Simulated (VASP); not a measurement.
# Al in VASP: single point with PBE

Aim: the single point of Al with PBE.

Program: VASP 6.6.1. These are calculated values, not measurements. Logs are shortened: lines on timing, memory, paths and dates and some standing lists are left out, and cuts for length are marked.

## (1) The cell of the first run

The cell holds a slab with vacuum, 4 atoms: a = 3.003 Å, b = 3.003 Å, c = 32.781 Å, α = 90.00°, β = 90.00°, γ = 120.00°.

## (2) Single point, PBE

INCAR reads:

```
SYSTEM = Al
  ALGO = Normal
  DIPOL = 0.5 0.5 0.705
  EDIFF = 1E-6
  ENCUT = 400
  GGA = PE
  GGA_COMPAT = .FALSE.
  IDIPOL = 3
  ISIF = 2
  ISMEAR = 1
  LASPH = .TRUE.
  LCHARG = .TRUE.
  LDIPOL = .TRUE.
  LELF = .TRUE.
  LREAL = .FALSE.
  LVACPOTAV = .TRUE.
  LVHAR = .TRUE.
  LWAVE = .FALSE.
  NBANDS = 14
  NELM = 120
  NELMDL = -8
  PREC = Accurate
  SIGMA = 0.1
```

KPOINTS reads:

```
k-points
0
G
  15 15 1
  0 0 0
```

POSCAR reads:

```
Al
1.0
    3.0028735734      0.0000000291      0.0000000000
   -1.5014368119      2.6005647843      0.0000000000
    0.0000000000      0.0000000000     32.7806503090
Al
4
Direct
    0.6666666667      0.3333333333      0.6031355426
    0.3333333333      0.6666666667      0.6705908777
    0.0000000000      1.0000000000      0.7391932870
    0.6666666667      0.3333333333      0.8088968819
```

Potentials or basis: VASP PAW PBE potentials, release 64 (Al).

Run with:

```sh
$ cat potpaw_PBE.64/Al/POTCAR > POTCAR
$ mpirun -np 1 vasp_std > vasp.out
```

OUTCAR:

```text
SYSTEM = Al
   EDIFF = 1E-6
   ENCUT = 400
   GGA = PE
   ISIF = 2
   ISMEAR = 1
   LASPH = .TRUE.
   LREAL = .FALSE.
   NELM = 120
   NELMDL = -8
   PREC = Accurate

 ion  position               nearest neighbor table
   1  0.667  0.333  0.603-   2 2.81   2 2.81   2 2.81
   2  0.333  0.667  0.671-   1 2.81   1 2.81   1 2.81   3 2.84   3 2.84   3 2.84
   3  0.000  0.000  0.739-   2 2.84   2 2.84   2 2.84   4 2.87   4 2.87   4 2.87
   4  0.667  0.333  0.809-   3 2.87   3 2.87   3 2.87

  LATTYP: Found a hexagonal cell.
 ALAT       =     3.0028735734
 C/A-ratio  =    10.9164270515

  Lattice vectors:

 A1 = (   3.0028735734,   0.0000000291,   0.0000000000)
 A2 = (  -1.5014368119,   2.6005647843,   0.0000000000)
 A3 = (   0.0000000000,   0.0000000000,  32.7806503090)

Analysis of symmetry for initial positions (statically):
=====================================================================
 Subroutine PRICEL returns:
 Original cell was already a primitive cell.

 Routine SETGRP: Setting up the symmetry group for a
 hexagonal supercell.

 Subroutine GETGRP returns: Found  6 space group operations
 (whereof  6 operations were pure point group operations)
 out of a pool of 24 trial point group operations.

The static configuration has the point symmetry C_3v.

Analysis of symmetry for dynamics (positions and initial velocities):
=====================================================================
 Subroutine PRICEL returns:
 Original cell was already a primitive cell.

 Routine SETGRP: Setting up the symmetry group for a
 hexagonal supercell.

 Subroutine GETGRP returns: Found  6 space group operations
 (whereof  6 operations were pure point group operations)
 out of a pool of 24 trial point group operations.

The dynamic configuration has the point symmetry C_3v.

 Subroutine INISYM returns: Found  6 space group operations
 (whereof  6 operations are pure point group operations),
 and found     1 'primitive' translations

----------------------------------------------------------------------------------------

                                     Primitive cell

  volume of cell :     255.9896

  direct lattice vectors                    reciprocal lattice vectors
     3.002873573  0.000000029  0.000000000     0.333014351  0.192265930  0.000000000
    -1.501436812  2.600564784  0.000000000    -0.000000004  0.384531853  0.000000000
     0.000000000  0.000000000 32.780650309     0.000000000  0.000000000  0.030505801

  length of vectors
     3.002873573  3.002873573 32.780650309     0.384531853  0.384531853  0.030505801

  position of ions in fractional coordinates (direct lattice)
     0.666666667  0.333333333  0.603135543
     0.333333333  0.666666667  0.670590878
     0.000000000  0.000000000  0.739193287
     0.666666667  0.333333333  0.808896882

  ion indices of the primitive-cell ions
   primitive index   ion index
                 1           1
                 2           2
                 3           3
                 4           4

----------------------------------------------------------------------------------------

 KPOINTS: k-points

Automatic generation of k-mesh.
 Grid dimensions read from file:
 generate k-points for:   15   15    1

 Generating k-lattice:

  Cartesian coordinates                     Fractional coordinates (reciprocal lattice)
     0.022200957  0.012817729  0.000000000     0.066666667 -0.000000000  0.000000000
    -0.000000000  0.025635457  0.000000000     0.000000000  0.066666667  0.000000000
     0.000000000  0.000000000  0.030505801     0.000000000  0.000000000  1.000000000

  Length of vectors
     0.025635457  0.025635457  0.030505801

  Shift w.r.t. Gamma in fractional coordinates (k-lattice)
     0.000000000  0.000000000  0.000000000

 Subroutine IBZKPT returns following result:
 ===========================================

 Found     27 irreducible k-points:

 Following reciprocal coordinates:
            Coordinates               Weight
  0.000000  0.000000  0.000000      1.000000
  0.066667 -0.000000  0.000000      6.000000
  0.133333 -0.000000  0.000000      6.000000
  0.200000  0.000000  0.000000      6.000000
  0.266667 -0.000000  0.000000      6.000000
  0.333333 -0.000000  0.000000      6.000000
[... 16 lines left out ...]
  0.333333  0.200000  0.000000     12.000000
  0.400000  0.200000  0.000000      6.000000
 [... further k-points ...]
   k-points           NKPTS =     27   k-points in BZ     NKDIM =     27   number of bands    NBANDS=     14
   number of dos      NEDOS =    301   number of ions     NIONS =      4
   total plane-waves  NPLWV =  86400
   dimension x,y,z NGX =    20 NGY =   20 NGZ =  216
   dimension x,y,z NGXF=    40 NGYF=   40 NGZF=  432
   ions per type =               4
   NGX,Y,Z   is equivalent  to a cutoff of  11.07, 11.07, 10.95 a.u.
   NGXF,Y,Z  is equivalent  to a cutoff of  22.14, 22.14, 21.91 a.u.
 SYSTEM =  Al
   PREC   = accura    normal or accurate (medium, high low for compatibility)
   ISTART =      0    job   : 0-new  1-cont  2-samecut
   ICHARG =      2    charge: 1-file 2-atom 10-const
   ISPIN  =      1    spin polarized calculation?
   LNONCOLLINEAR =      F non collinear calculations
   LSORBIT =      F    spin-orbit coupling
   LASPH  =      T    aspherical Exc in radial PAW
   ENCUT  =  400.0 eV  29.40 Ry    5.42 a.u.   4.90  4.90 53.46*2*pi/ulx,y,z
   NELM   =    120;   NELMIN=  2; NELMDL= -8     # of ELM steps
   EDIFF  = 0.1E-05   stopping-criterion for ELM
   LREAL  =      F    real-space projection
   EDIFFG = 0.1E-04   stopping-criterion for IOM
   NSW    =      0    number of steps for IOM
   IBRION =     -1    ionic relax: 0-MD 1-quasi-New 2-CG
   NFREE  =      0    steps in history (QN), initial steepest desc. (CG)
   ISIF   =      2    stress and relaxation
   ISYM   =      2    0-nonsym 1-usesym 2-fastsym
   POTIM  = 0.5000    time-step for ionic-motion
   TEBEG  =    0.0;   TEEND  =   0.0 temperature during run
   PSTRESS=    0.0 pullay stress
   NELECT =      12.0000    total number of electrons
   NUPDOWN=      -1.0000    fix difference up-down
   EMIN   =  10.00;   EMAX   =-10.00  energy-range for DOS
   EFERMI =   0.00;   METHOD = LEGACY
   ISMEAR =     1;   SIGMA  =   0.10  broadening in eV -4-tet -1-fermi 0-gaus
   EFERMI_NEDOS =   21; number of points for ismear=-14 and -15
   IALGO  =     38    algorithm
   IMIX   =      4    mixing-type and parameters
     AMIX     =   0.40;   BMIX     =  1.00
     AMIX_MAG =   1.60;   BMIX_MAG =  1.00
  volume/ion in A,a.u.               =      64.00       431.88
  Fermi-wavevector in a.u.,A,eV,Ry     =   0.590284  1.115475  4.740752  0.348435
  Thomas-Fermi vector in A             =   1.638266
   LORBIT       =      0    0 simple, 1 ext, 2 COOP (PROOUT), +10 PAW based schemes
   GGA     = PE    functional components
   LHFCALC =     F    Hartree Fock is set to
   AEXX    =    0.0000 exact exchange contribution
   IVDW    =     0    specifies the selected vdW correction
   LEPSILON=     F    determine dielectric tensor
   LRPA    =     F    only Hartree local field effects (RPA)
 non-spin polarized calculation
 Methfessel and Paxton  Order N= 1 SIGMA  =   0.10
  energy-cutoff  :      400.00
  volume of cell :      255.99
 maximum number of plane-waves:      4737
 NGX is ok and might be reduce to    20

 dipolmoment           0.000000      0.000000      0.047313 electrons x Angstroem

 number of electron      12.0000000 magnetization

 dipolmoment           0.000000      0.000000     -0.001654 electrons x Angstroem

 Free energy of the ion-electron system (eV)
  ---------------------------------------------------
  ext. energy  EPLUGINS =         0.00000000
  ---------------------------------------------------
  free energy    TOTEN  =       -14.01033444 eV

  energy without entropy =      -14.01122421  energy(sigma->0) =      -14.01063103

 E-fermi :  -0.9224     XC(G=0):  -3.3071

 val. band max:       -0.9236116845   @ k =   0.3333   0.2000   0.0000
 cond. band min:      -0.8348048692   @ k =   0.3333   0.3333   0.0000
 fundamental gap:      0.0888068152
 Fermi energy:        -0.9224317858

 k-point     1 :       0.0000    0.0000    0.0000
  band No.  band energies     occupation
      1     -11.2146      2.00000
      2     -10.0838      2.00000
      3      -8.3287      2.00000
      4      -5.9264      2.00000
      5      -3.5949      2.00000
      6      -0.5502     -0.00000
      7       1.8238      0.00000
      8       2.8952      0.00000
      9       3.1616      0.00000
     10       3.6651      0.00000
     11       3.6831      0.00000
     12       4.7076      0.00000
     13       4.7992      0.00000
     14       6.1861      0.00000

 k-point     2 :       0.0667   -0.0000    0.0000
  band No.  band energies     occupation
      1     -11.1176      2.00000
      2      -9.9874      2.00000
      3      -8.2330      2.00000
      4      -5.8307      2.00000
      5      -3.5042      2.00000
      6      -0.4596     -0.00000
      7       1.9147      0.00000
      8       2.9911      0.00000
      9       3.2597      0.00000
     10       3.7621      0.00000
     11       3.7773      0.00000
     12       4.7993      0.00000
     13       4.8917      0.00000
     14       6.2602      0.00000

 k-point     3 :       0.1333   -0.0000    0.0000
  band No.  band energies     occupation
      1     -10.8270      2.00000
      2      -9.6985      2.00000
      3      -7.9464      2.00000
      4      -5.5443      2.00000
      5      -3.2324      2.00000
      6      -0.1911     -0.00000
      7       2.1766      0.00000
      8       3.2717      0.00000
      9       3.5508      0.00000
     10       4.0117      0.00000
     11       4.0569      0.00000
     12       4.5113      0.00000
     13       5.1078      0.00000
     14       5.1831      0.00000

 k-point     4 :       0.2000    0.0000    0.0000
  band No.  band energies     occupation
      1     -10.3439      2.00000
      2      -9.2182      2.00000
      3      -7.4701      2.00000
      4      -5.0690      2.00000
      5      -2.7816      2.00000
      6       0.2333     -0.00000
      7       2.1059      0.00000
      8       2.8179      0.00000
      9       3.2930      0.00000
     10       3.7859      0.00000
     11       4.0490      0.00000
     12       4.5282      0.00000
     13       4.5643      0.00000
     14       4.9463      0.00000

 k-point     5 :       0.2667   -0.0000    0.0000
  band No.  band energies     occupation
      1      -9.6702      2.00000
      2      -8.5485      2.00000
      3      -6.8064      2.00000
      4      -4.4087      2.00000
      5      -2.1608      2.00000
      6       0.0361     -0.00000
      7       0.9010     -0.00000
      8       1.3848      0.00000
      9       2.8217      0.00000
     10       3.4291      0.00000
     11       4.4492      0.00000
[... 276 lines left out ...]
 k-point    22 :       0.2667    0.2000    0.0000
  band No.  band energies     occupation
      1      -7.6666      2.00000
      2      -6.5586      2.00000
      3      -4.8407      2.00000
      4      -2.5264      2.00000
      5      -2.0508      2.00000
      6      -0.9864      1.87377
      7      -0.7794     -0.06125
      8      -0.1767     -0.00000
      9       0.4030     -0.00000
     10       0.8361     -0.00000
     11       2.1396      0.00000
     12       2.7635      0.00000
     13       3.3695      0.00000
     14       4.5244      0.00000

 k-point    23 :       0.3333    0.2000    0.0000
  band No.  band energies     occupation
      1      -6.5341      2.00000
      2      -5.4375      2.00000
      3      -3.8107      2.00000
      4      -3.6893      2.00000
      5      -2.6333      2.00000
      6      -1.3889      2.00000
      7      -0.9640      1.64022
      8      -0.9236      1.01997
      9       0.1744     -0.00000
     10       0.9206     -0.00000
     11       1.4778      0.00000
     12       1.9571      0.00000
     13       3.6339      0.00000
     14       3.8912      0.00000

 k-point    24 :       0.4000    0.2000    0.0000
  band No.  band energies     occupation
      1      -5.2349      2.00000
      2      -5.2187      2.00000
      3      -4.2101      2.00000
      4      -4.0787      2.00000
      5      -2.6032      2.00000
      6      -2.1896      2.00000
      7      -1.1218      2.01631
      8      -0.3983     -0.00000
      9       0.2417     -0.00000
     10       0.2791     -0.00000
     11       1.6434      0.00000
     12       2.0971      0.00000
     13       2.5117      0.00000
     14       4.0164      0.00000

 [... further k-points ...]

------------------------ aborting loop because EDIFF is reached ----------------------------------------

  FORCE on cell =-STRESS in cart. coord.  units (eV):
  Direction    XX          YY          ZZ          XY          YZ          ZX
  --------------------------------------------------------------------------------------
  -------------------------------------------------------------------------------------
  Total       -3.3102287     -3.3102287     -0.0519283     -0.0000000      0.0000000     -0.0000000
  in kB      -20.7179267    -20.7179267     -0.3250065     -0.0000000      0.0000000     -0.0000000
  external PRESSURE =     -13.9202867 kB  Pullay stress =       0.0000000 kB

 VOLUME and BASIS-vectors are now :
 -----------------------------------------------------------------------------
  energy-cutoff  :      400.00
  volume of cell :      255.99
      direct lattice vectors                 reciprocal lattice vectors
     3.002873573  0.000000029  0.000000000     0.333014351  0.192265930  0.000000000
    -1.501436812  2.600564784  0.000000000    -0.000000004  0.384531853  0.000000000
     0.000000000  0.000000000 32.780650309     0.000000000  0.000000000  0.030505801

 POSITION                                       TOTAL-FORCE (eV/Angst)
 -----------------------------------------------------------------------------------
      1.50144      0.86685     19.77118         0.000000      0.000000     -0.129367
     -0.00000      1.73371     21.98241         0.000000      0.000000      0.182178
      0.00000      0.00000     24.23124        -0.000000     -0.000000      0.039672
      1.50144      0.86685     26.51617        -0.000000     -0.000000     -0.092483
 -----------------------------------------------------------------------------------
    total drift:                               -0.000000      0.000000     -0.000001

  FREE ENERGIE OF THE ION-ELECTRON SYSTEM (eV)
  ---------------------------------------------------
  free  energy   TOTEN  =       -14.0103344355 eV

  energy  without entropy=      -14.0112242096  energy(sigma->0) =      -14.01063103

 vacuum level on the upper side and lower side of the slab         3.142         3.180
```

Run time: 2.1 min. Hardware: 1 thread of Intel Xeon (Emerald Rapids), shared host; peak memory 0.28 GiB.

What came out:

| Property | Result |
| --- | --- |
| Free energy | -14.0103 eV |
| Largest force | 0.182 eV/Å |
| Band gap on the k mesh | zero (bands 6 and 7 overlap by 2.07 eV) |

Forces on the atoms (eV/Å):
```
Al   0.000  0.000 -0.129
Al   0.000  0.000  0.182
Al   0.000  0.000  0.040
Al   0.000  0.000 -0.092
```

Levels at points of the mesh, in eV from the Fermi level:
| k point | band 4 | band 5 | band 6 | band 7 | band 8 | band 9 |
| --- | --- | --- | --- | --- | --- | --- |
| (0.00, 0.00, 0.00) | -5.00 | -2.67 | 0.37 | 2.75 | 3.82 | 4.08 |

The gap in the log of VASP goes by the Fermi energy; the results here count the filled bands.